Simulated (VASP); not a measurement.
# Ta6Si in VASP: a series of runs

Ta6Si is run at these levels: PBE; tasks: single point.

Program: VASP 6.6.1. These are calculated values, not measurements. Logs are shortened: lines on timing, memory, paths and dates and some standing lists are left out, and cuts for length are marked.

**1. The cell of the first run**

The cell holds a slab with vacuum, 7 atoms: a = 4.694 Å, b = 4.694 Å, c = 19.988 Å, α = 90.00°, β = 90.00°, γ = 120.00°.

**2. Single point, PBE**

INCAR

```
PREC     = Accurate       # precision mode
ENCUT    = 520            # plane-wave cutoff, eV
EDIFF    = 1E-7           # SCF threshold, eV
ISMEAR   = 0              # smearing method
SIGMA    = 0.1            # smearing width, eV
LREAL    = F              # projectors in reciprocal space
LASPH    = T              # aspherical terms in the spheres
NELM     = 80             # most SCF steps
ALGO     = Normal         # electronic algorithm
ISIF     = 2              # what is computed and relaxed
LWAVE    = F              # write WAVECAR
LCHARG   = T              # write CHGCAR
LDIPOL   = T            
IDIPOL   = 3            
DIPOL    = 0.5 0.5 0.342
GGA      = PE             # functional
LELF     = T              # ELF
LVHAR    = T            
LVACPOTAV= T            
NBANDS   = 44             # bands
```

KPOINTS

```
regular mesh
0
Gamma
  6 6 1
```

POSCAR

```
Ta6Si
1.0
    4.6937283334      0.0000000000      0.0000000000
   -2.3468641667      4.0648879751      0.0000000000
    0.0000000000      0.0000000000     19.9881921067
Ta Si
6 1
Direct
    0.6666666666      0.3333333333      0.2001181487
    0.3333333333      0.6666666667      0.2480516125
    0.0000000000      0.0000000000      0.2959850764
    0.6666666666      0.3333333333      0.3401842440
    0.3333333333      0.6666666667      0.3819724415
    0.0000000000      0.0000000000      0.4246603225
    0.2222222222      0.4444444444      0.5043089490
```

Potentials or basis: VASP PAW PBE potentials, release 64 (Ta_pv, Si).

Launch:

```
$ cat potpaw_PBE.64/Ta_pv/POTCAR potpaw_PBE.64/Si/POTCAR > POTCAR
$ mpirun -np 1 vasp_std > vasp.out
```

OUTCAR:

```text
PREC = Accurate
   ENCUT = 520
   EDIFF = 1E-7
   ISMEAR = 0
   LREAL = F
   LASPH = T
   NELM = 80
   ISIF = 2
   GGA = PE

 ion  position               nearest neighbor table
   1  0.667  0.333  0.200-   4 2.80   2 2.87   2 2.87   2 2.87   3 3.32   3 3.32   3 3.32
   2  0.333  0.667  0.248-   5 2.68   1 2.87   1 2.87   1 2.87   3 2.87   3 2.87   3 2.87   4 3.28
                             4 3.28   4 3.28
   3  0.000  0.000  0.296-   6 2.57   4 2.85   4 2.85   4 2.85   2 2.87   2 2.87   2 2.87   5 3.21
                             5 3.21   5 3.21   1 3.32   1 3.32   1 3.32
   4  0.667  0.333  0.340-   1 2.80   5 2.84   5 2.84   5 2.84   3 2.85   3 2.85   3 2.85   6 3.19
                             6 3.19   6 3.19   2 3.28   2 3.28   2 3.28
   5  0.333  0.667  0.382-   7 2.61   2 2.68   4 2.84   4 2.84   4 2.84   6 2.84   6 2.84   6 2.84
                             3 3.21   3 3.21   3 3.21
   6  0.000  0.000  0.425-   7 2.41   3 2.57   5 2.84   5 2.84   5 2.84   4 3.19   4 3.19   4 3.19

   7  0.222  0.444  0.504-   6 2.41   5 2.61

  LATTYP: Found a hexagonal cell.
 ALAT       =     4.6937283334
 C/A-ratio  =     4.2584893473

  Lattice vectors:

 A1 = (   4.6937283334,   0.0000000000,   0.0000000000)
 A2 = (  -2.3468641667,   4.0648879751,   0.0000000000)
 A3 = (   0.0000000000,   0.0000000000,  19.9881921067)

Analysis of symmetry for initial positions (statically):
=====================================================================
 Subroutine PRICEL returns:
 Original cell was already a primitive cell.

 Routine SETGRP: Setting up the symmetry group for a
 hexagonal supercell.

 Subroutine GETGRP returns: Found  2 space group operations
 (whereof  2 operations were pure point group operations)
 out of a pool of 24 trial point group operations.

The static configuration has the point symmetry C_1h.

Analysis of symmetry for dynamics (positions and initial velocities):
=====================================================================
 Subroutine PRICEL returns:
 Original cell was already a primitive cell.

 Routine SETGRP: Setting up the symmetry group for a
 hexagonal supercell.

 Subroutine GETGRP returns: Found  2 space group operations
 (whereof  2 operations were pure point group operations)
 out of a pool of 24 trial point group operations.

The dynamic configuration has the point symmetry C_1h.

 Subroutine INISYM returns: Found  2 space group operations
 (whereof  2 operations are pure point group operations),
 and found     1 'primitive' translations

----------------------------------------------------------------------------------------

                                     Primitive cell

  volume of cell :     381.3643

  direct lattice vectors                    reciprocal lattice vectors
     4.693728333  0.000000000  0.000000000     0.213050251  0.123004620  0.000000000
    -2.346864167  4.064887975  0.000000000     0.000000000  0.246009240  0.000000000
     0.000000000  0.000000000 19.988192107     0.000000000  0.000000000  0.050029537

  length of vectors
     4.693728333  4.693728333 19.988192107     0.246009240  0.246009240  0.050029537

  position of ions in fractional coordinates (direct lattice)
     0.666666667  0.333333333  0.200118149
     0.333333333  0.666666667  0.248051612
     0.000000000  0.000000000  0.295985076
     0.666666667  0.333333333  0.340184244
     0.333333333  0.666666667  0.381972441
     0.000000000  0.000000000  0.424660323
     0.222222222  0.444444444  0.504308949

  ion indices of the primitive-cell ions
   primitive index   ion index
                 1           1
                 2           2
                 3           3
                 4           4
                 5           5
                 6           6
                 7           7

----------------------------------------------------------------------------------------

 KPOINTS: regular mesh

Automatic generation of k-mesh.
 Grid dimensions read from file:
 generate k-points for:    6    6    1

 Generating k-lattice:

  Cartesian coordinates                     Fractional coordinates (reciprocal lattice)
     0.035508375  0.020500770  0.000000000     0.166666667  0.000000000  0.000000000
     0.000000000  0.041001540  0.000000000     0.000000000  0.166666667  0.000000000
     0.000000000  0.000000000  0.050029537     0.000000000  0.000000000  1.000000000

  Length of vectors
     0.041001540  0.041001540  0.050029537

  Shift w.r.t. Gamma in fractional coordinates (k-lattice)
     0.000000000  0.000000000  0.000000000

 Subroutine IBZKPT returns following result:
 ===========================================

 Found     13 irreducible k-points:

 Following reciprocal coordinates:
            Coordinates               Weight
  0.000000  0.000000  0.000000      1.000000
  0.166667 -0.000000  0.000000      4.000000
  0.000000  0.166667  0.000000      2.000000
  0.333333 -0.000000  0.000000      4.000000
  0.000000  0.333333  0.000000      2.000000
  0.500000  0.000000  0.000000      2.000000
  0.000000  0.500000  0.000000      1.000000
  0.166667  0.166667  0.000000      4.000000
 -0.333333  0.166667  0.000000      2.000000
  0.333333  0.166667  0.000000      4.000000
 -0.166667  0.500000  0.000000      4.000000
  0.500000  0.333333  0.000000      4.000000
  0.333333  0.333333  0.000000      2.000000
   k-points           NKPTS =     13   k-points in BZ     NKDIM =     13   number of bands    NBANDS=     44
   number of dos      NEDOS =    301   number of ions     NIONS =      7
   total plane-waves  NPLWV = 194400
   dimension x,y,z NGX =    36 NGY =   36 NGZ =  150
   dimension x,y,z NGXF=    72 NGYF=   72 NGZF=  300
   ions per type =               6   1
   NGX,Y,Z   is equivalent  to a cutoff of  12.75, 12.75, 12.48 a.u.
   NGXF,Y,Z  is equivalent  to a cutoff of  25.50, 25.50, 24.95 a.u.
 SYSTEM =  unknown system
   PREC   = accura    normal or accurate (medium, high low for compatibility)
   ISTART =      0    job   : 0-new  1-cont  2-samecut
   ICHARG =      2    charge: 1-file 2-atom 10-const
   ISPIN  =      1    spin polarized calculation?
   LNONCOLLINEAR =      F non collinear calculations
   LSORBIT =      F    spin-orbit coupling
   LASPH  =      T    aspherical Exc in radial PAW
   ENCUT  =  520.0 eV  38.22 Ry    6.18 a.u.   8.73  8.73 37.16*2*pi/ulx,y,z
   NELM   =     80;   NELMIN=  2; NELMDL= -5     # of ELM steps
   EDIFF  = 0.1E-06   stopping-criterion for ELM
   LREAL  =      F    real-space projection
   EDIFFG = 0.1E-05   stopping-criterion for IOM
   NSW    =      0    number of steps for IOM
   IBRION =     -1    ionic relax: 0-MD 1-quasi-New 2-CG
   NFREE  =      0    steps in history (QN), initial steepest desc. (CG)
   ISIF   =      2    stress and relaxation
   ISYM   =      2    0-nonsym 1-usesym 2-fastsym
   POTIM  = 0.5000    time-step for ionic-motion
   TEBEG  =    0.0;   TEEND  =   0.0 temperature during run
   PSTRESS=    0.0 pullay stress
   NELECT =      70.0000    total number of electrons
   NUPDOWN=      -1.0000    fix difference up-down
   EMIN   =  10.00;   EMAX   =-10.00  energy-range for DOS
   EFERMI =   0.00;   METHOD = LEGACY
   ISMEAR =     0;   SIGMA  =   0.10  broadening in eV -4-tet -1-fermi 0-gaus
   EFERMI_NEDOS =   21; number of points for ismear=-14 and -15
   IALGO  =     38    algorithm
   IMIX   =      4    mixing-type and parameters
     AMIX     =   0.40;   BMIX     =  1.00
     AMIX_MAG =   1.60;   BMIX_MAG =  1.00
  volume/ion in A,a.u.               =      54.48       367.65
  Fermi-wavevector in a.u.,A,eV,Ry     =   0.930381  1.758165 11.777323  0.865609
  Thomas-Fermi vector in A             =   2.056763
   LORBIT       =      0    0 simple, 1 ext, 2 COOP (PROOUT), +10 PAW based schemes
   GGA     = PE    functional components
   LHFCALC =     F    Hartree Fock is set to
   AEXX    =    0.0000 exact exchange contribution
   IVDW    =     0    specifies the selected vdW correction
   LEPSILON=     F    determine dielectric tensor
   LRPA    =     F    only Hartree local field effects (RPA)
 non-spin polarized calculation
 Gauss-broadening in eV      SIGMA  =   0.10
  energy-cutoff  :      520.00
  volume of cell :      381.36
 maximum number of plane-waves:     10285
   NGX = 17   NGY = 17   NGZ = 75

 dipolmoment           0.000000      0.000000     -0.001552 electrons x Angstroem

 number of electron      69.9999990 magnetization

 dipolmoment           0.000000      0.000000      0.148714 electrons x Angstroem

 Free energy of the ion-electron system (eV)
  ---------------------------------------------------
  ext. energy  EPLUGINS =         0.00000000
  ---------------------------------------------------
  free energy    TOTEN  =       -69.03105716 eV

  energy without entropy =      -68.98176811  energy(sigma->0) =      -69.00641263

 E-fermi :  -0.7347     XC(G=0):  -5.2254

 val. band max:       -0.7401130719   @ k =  -0.3333   0.1667   0.0000
 cond. band min:      -0.7344185407   @ k =   0.0000   0.3333   0.0000
 fundamental gap:      0.0056945313
 Fermi energy:        -0.7346926819

 k-point     1 :       0.0000    0.0000    0.0000
  band No.  band energies     occupation
      1     -35.4175      2.00000
      2     -35.3186      2.00000
      3     -35.2012      2.00000
      4     -35.1598      2.00000
      5     -35.0044      2.00000
      6     -35.0019      2.00000
[... 36 lines left out ...]
     43       1.5948      0.00000
     44       2.0296      0.00000

 k-point     2 :       0.1667   -0.0000    0.0000
  band No.  band energies     occupation
      1     -35.4261      2.00000
      2     -35.3325      2.00000
      3     -35.2230      2.00000
      4     -35.1745      2.00000
      5     -35.0638      2.00000
      6     -35.0230      2.00000
[... 509 lines left out ...]
 k-point    13 :       0.3333    0.3333    0.0000
  band No.  band energies     occupation
      1     -35.4487      2.00000
      2     -35.4149      2.00000
      3     -35.2242      2.00000
      4     -35.1515      2.00000
      5     -35.1278      2.00000
      6     -34.9972      2.00000
[... 36 lines left out ...]
     43       0.9857      0.00000
     44       1.6360      0.00000

------------------------ aborting loop because EDIFF is reached ----------------------------------------

  FORCE on cell =-STRESS in cart. coord.  units (eV):
  Direction    XX          YY          ZZ          XY          YZ          ZX
  --------------------------------------------------------------------------------------
  -------------------------------------------------------------------------------------
  Total       -3.4697464     -1.1461511     -0.1357119      0.0000000      2.8122333      0.0000000
  in kB      -14.5770040     -4.8151788     -0.5701492      0.0000000     11.8146776      0.0000000
  external PRESSURE =      -6.6541107 kB  Pullay stress =       0.0000000 kB

 VOLUME and BASIS-vectors are now :
 -----------------------------------------------------------------------------
  energy-cutoff  :      520.00
  volume of cell :      381.36
      direct lattice vectors                 reciprocal lattice vectors
     4.693728333  0.000000000  0.000000000     0.213050251  0.123004620  0.000000000
    -2.346864167  4.064887975  0.000000000     0.000000000  0.246009240  0.000000000
     0.000000000  0.000000000 19.988192107     0.000000000  0.000000000  0.050029537

 POSITION                                       TOTAL-FORCE (eV/Angst)
 -----------------------------------------------------------------------------------
      2.34686      1.35496      4.00000        -0.000000      0.065596      1.809317
     -0.00000      2.70993      4.95810        -0.000000     -0.051211     -0.591500
      0.00000      0.00000      5.91621        -0.000000     -0.077399     -2.507688
      2.34686      1.35496      6.79967        -0.000000      0.078461     -0.175319
     -0.00000      2.70993      7.63494        -0.000000     -0.193767      0.991352
      0.00000      0.00000      8.48819        -0.000000     -1.513501      0.454399
      0.00000      1.80662     10.08022         0.000000      1.691821      0.019438
 -----------------------------------------------------------------------------------
    total drift:                                0.000000     -0.000237     -0.000051

  FREE ENERGIE OF THE ION-ELECTRON SYSTEM (eV)
  ---------------------------------------------------
  free  energy   TOTEN  =       -69.0310571601 eV

  energy  without entropy=      -68.9817681064  energy(sigma->0) =      -69.00641263

 vacuum level on the upper side and lower side of the slab         4.109         2.699
```

It took 16 min on 1 thread of Intel Xeon Platinum 8259CL at 2.50GHz (Skylake/Cascade Lake), shared host; peak memory 0.55 GiB.

Results:

```yaml
Free_energy: -69.0311 eV
Largest_force: 2.509 eV/Å
Band_gap_on_the_k_mesh: zero (bands 35 and 36 overlap by 0.15 eV)
```

Forces in eV/Å, atoms in the order of the input:
```
Ta   0.000  0.066  1.809
Ta   0.000 -0.051 -0.592
Ta   0.000 -0.077 -2.508
Ta   0.000  0.078 -0.175
Ta   0.000 -0.194  0.991
Ta   0.000 -1.514  0.454
Si   0.000  1.692  0.019
```

Levels at points of the mesh, in eV from the Fermi level:
| k point | band 33 | band 34 | band 35 | band 36 | band 37 | band 38 |
| --- | --- | --- | --- | --- | --- | --- |
| (0.00, 0.00, 0.00) | -0.50 | -0.50 | -0.08 | 0.09 | 0.20 | 0.63 |
| (0.50, 0.00, 0.00) | -0.74 | -0.43 | -0.06 | 0.23 | 0.46 | 0.72 |
| (0.00, 0.50, 0.00) | -0.67 | -0.26 | -0.19 | 0.05 | 0.08 | 0.51 |

Caveat: spin-orbit coupling is left out, which moves the levels of the heavy elements.

**3. Single point, PBE**

INCAR

```
ALGO     = Normal         # electronic algorithm
DIPOL    = 0.5 0.5 0.341
EDIFF    = 1E-6           # SCF threshold, eV
ENCUT    = 520            # plane-wave cutoff, eV
GGA      = PE             # functional
IDIPOL   = 3            
ISIF     = 2              # what is computed and relaxed
ISMEAR   = 0              # smearing method
LASPH    = True           # aspherical terms in the spheres
LCHARG   = False          # write CHGCAR
LDIPOL   = True         
LREAL    = False          # projectors in reciprocal space
LWAVE    = False          # write WAVECAR
NBANDS   = 44             # bands
NELM     = 100            # most SCF steps
PREC     = Accurate       # precision mode
SIGMA    = 0.1            # smearing width, eV
```

KPOINTS

```
k-points
0
Gamma
  6 6 1
```

POSCAR

```
Ta6Si
1.0
    4.6937283334      0.0000000000      0.0000000000
   -2.3468641667      4.0648879751      0.0000000000
    0.0000000000      0.0000000000     19.9881921067
Ta Si
6 1
Direct
    0.6666666667      0.3333333333      0.2001181487
    0.3333333333      0.6666666666      0.2480516125
    0.0000000000      0.0000000000      0.2959850764
    0.6666666667      0.3333333333      0.3401842440
    0.3333333333      0.6666666666      0.3819724415
    0.0000000000      0.0000000000      0.4246603225
    0.4444444444      0.2222222222      0.4935784228
```

Potentials or basis: VASP PAW PBE potentials, release 64 (Ta_pv, Si).

Launch:

```
$ cat potpaw_PBE.64/Ta_pv/POTCAR potpaw_PBE.64/Si/POTCAR > POTCAR
$ mpirun -np 1 vasp_std > vasp.out
```

OUTCAR:

```text
EDIFF = 1E-6
   ENCUT = 520
   GGA = PE
   ISIF = 2
   ISMEAR = 0
   LASPH = True
   LREAL = False
   NELM = 100
   PREC = Accurate

 ion  position               nearest neighbor table
   1  0.667  0.333  0.200-   4 2.80   2 2.87   2 2.87   2 2.87   3 3.32   3 3.32   3 3.32
   2  0.333  0.667  0.248-   5 2.68   1 2.87   1 2.87   1 2.87   3 2.87   3 2.87   3 2.87   4 3.28
                             4 3.28   4 3.28
   3  0.000  0.000  0.296-   6 2.57   4 2.85   4 2.85   4 2.85   2 2.87   2 2.87   2 2.87   5 3.21
                             5 3.21   5 3.21   1 3.32   1 3.32   1 3.32
   4  0.667  0.333  0.340-   1 2.80   5 2.84   5 2.84   5 2.84   3 2.85   3 2.85   3 2.85   6 3.19
                             6 3.19   6 3.19   7 3.20   2 3.28   2 3.28   2 3.28
   5  0.333  0.667  0.382-   2 2.68   4 2.84   4 2.84   4 2.84   6 2.84   6 2.84   6 2.84   3 3.21
                             3 3.21   3 3.21   7 3.27   7 3.27
   6  0.000  0.000  0.425-   7 2.27   3 2.57   5 2.84   5 2.84   5 2.84   4 3.19   4 3.19   4 3.19

   7  0.444  0.222  0.494-   6 2.27   4 3.20   5 3.27   5 3.27

  LATTYP: Found a hexagonal cell.
 ALAT       =     4.6937283334
 C/A-ratio  =     4.2584893473

  Lattice vectors:

 A1 = (   4.6937283334,   0.0000000000,   0.0000000000)
[... 193 lines left out ...]
      5     -34.9631      2.00000
      6     -34.9618      2.00000
[... 600 lines left out ...]
     43       1.2799      0.00000
     44       1.4997      0.00000

------------------------ aborting loop because EDIFF is reached ----------------------------------------

 vacuum level on the upper side and lower side of the slab       (xc-potential included)         0.662        -0.675

  FORCE on cell =-STRESS in cart. coord.  units (eV):
  Direction    XX          YY          ZZ          XY          YZ          ZX
  --------------------------------------------------------------------------------------
  -------------------------------------------------------------------------------------
  Total       -0.0009413     -3.5937068     -1.1498642      3.1114262      2.4608601      4.2623351
  in kB       -0.0039545    -15.0977831     -4.8307781     13.0716390     10.3384981     17.9068060
  external PRESSURE =      -6.6441719 kB  Pullay stress =       0.0000000 kB

 VOLUME and BASIS-vectors are now :
 -----------------------------------------------------------------------------
  energy-cutoff  :      520.00
  volume of cell :      381.36
      direct lattice vectors                 reciprocal lattice vectors
     4.693728333  0.000000000  0.000000000     0.213050251  0.123004620  0.000000000
    -2.346864167  4.064887975  0.000000000     0.000000000  0.246009240  0.000000000
     0.000000000  0.000000000 19.988192107     0.000000000  0.000000000  0.050029537

 POSITION                                       TOTAL-FORCE (eV/Angst)
 -----------------------------------------------------------------------------------
      2.34686      1.35496      4.00000        -0.128694     -0.074301      1.837271
     -0.00000      2.70993      4.95810         0.133719      0.077203     -0.438265
      0.00000      0.00000      5.91621        -0.050929     -0.029404     -2.569555
      2.34686      1.35496      6.79967         0.003379      0.001951     -0.144265
     -0.00000      2.70993      7.63494        -0.112934     -0.065203      1.499375
      0.00000      0.00000      8.48819        -2.701008     -1.559428     -0.192123
      1.56458      0.90331      9.86574         2.856467      1.649182      0.007561
 -----------------------------------------------------------------------------------
    total drift:                               -0.000158     -0.000091      0.000208

  FREE ENERGIE OF THE ION-ELECTRON SYSTEM (eV)
  ---------------------------------------------------
  free  energy   TOTEN  =       -69.1424765756 eV

  energy  without entropy=      -69.0827893248  energy(sigma->0) =      -69.11263295

 vacuum level on the upper side and lower side of the slab         4.078         2.703
```

stdout:

```text
POSCAR found type information on POSCAR TaSi
 POSCAR found :  2 types and       7 ions
 scaLAPACK will be used
 LDA part: xc-table for (Slater+PW92), standard interpolation
 POSCAR, INCAR and KPOINTS ok, starting setup
 FFT: planning ... GRIDC
 FFT: planning ... GRID_SOFT
 FFT: planning ... GRID
 WAVECAR not read
 entering main loop
```

It took 13 min on 1 thread of Intel Xeon Platinum 8259CL at 2.50GHz (Skylake/Cascade Lake), shared host; peak memory 0.55 GiB.

Results:

```
Free energy            : -69.1425 eV
Largest force          : 3.298 eV/Å
Band gap on the k mesh : zero (bands 35 and 36 overlap by 0.19 eV)
```

Forces on the atoms (eV/Å):
```
Ta  -0.129 -0.074  1.837
Ta   0.134  0.077 -0.438
Ta  -0.051 -0.029 -2.570
Ta   0.003  0.002 -0.144
Ta  -0.113 -0.065  1.499
Ta  -2.701 -1.559 -0.192
Si   2.856  1.649  0.008
```

Caveat: spin-orbit coupling is left out, which moves the levels of the heavy elements.

[end of part 1 of 2]

The gap in the log of VASP goes by the Fermi energy; the results here count the filled bands.